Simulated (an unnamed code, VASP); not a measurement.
## Te2Mo: VASP beside the unnamed code

```xyz
3
Lattice="3.5257 0.0000 0.0000 -1.7629 3.0534 0.0000 0.0000 0.0000 31.5342" Properties=species:S:1:pos:R:3 pbc="T T T"
Mo    0.0000    2.0356    9.0000
Te    1.7629    1.0178   10.8018
Te    1.7629    1.0178    7.1982
```

Change from the starting cell: hydrostatic strain -1.0%.

Alike in both runs: task single point; functional PBE; k mesh 12 × 12 × 1; occupations fermi-dirac, width 0.02 eV; no spin polarisation.

```csv
,VASP,unnamed code
version,VASP 6.6.1,unnamed code
potentials or method,"VASP PAW PBE potentials, release 64 (Mo_sv, Te)","plane waves, PAW"
plane-wave cutoff (eV),520,420
valence electrons in the cell,26,46
```

The unnamed code gave:

| Property | Result |
| --- | --- |
| gap on the k mesh at the Fermi level (eV) | 1.13 |
| rms of the force components (eV/Å) | 0.110 |

**Question.** Which values does VASP return?

**Answer.** gap on the k mesh at the Fermi level (eV): 1.13; rms of the force components (eV/Å): 0.116.

Atom by atom the forces differ by 0.006 eV/Å (rms over components). The functional is the same, so the differences come from potentials, cutoffs and numerics. VASP's potentials hold 26 valence electrons a cell and the unnamed code's 46, so a difference there can come from the potentials and not from the codes.

Spin-orbit coupling is off throughout.

Cost of the runs:

|  | VASP | unnamed code |
| --- | --- | --- |
| wall time | not given | 8.7 s |
| run on | 1 core | 2 threads |
| processor | Intel Xeon 6975P-C (Granite Rapids) | AMD EPYC 7R13 (Zen 3) |
| launch command | `mpirun -np 1 vasp_std > vasp.out` | `dft run input.yaml --threads 2 --pin off --max-ram 29491MiB --backend cpu --events-out ev --progress --plain --runs-dir out` |

Each time is that of a single run on a shared host, so it is rough. A time includes anything else that the run computed. The unnamed code was a development build.
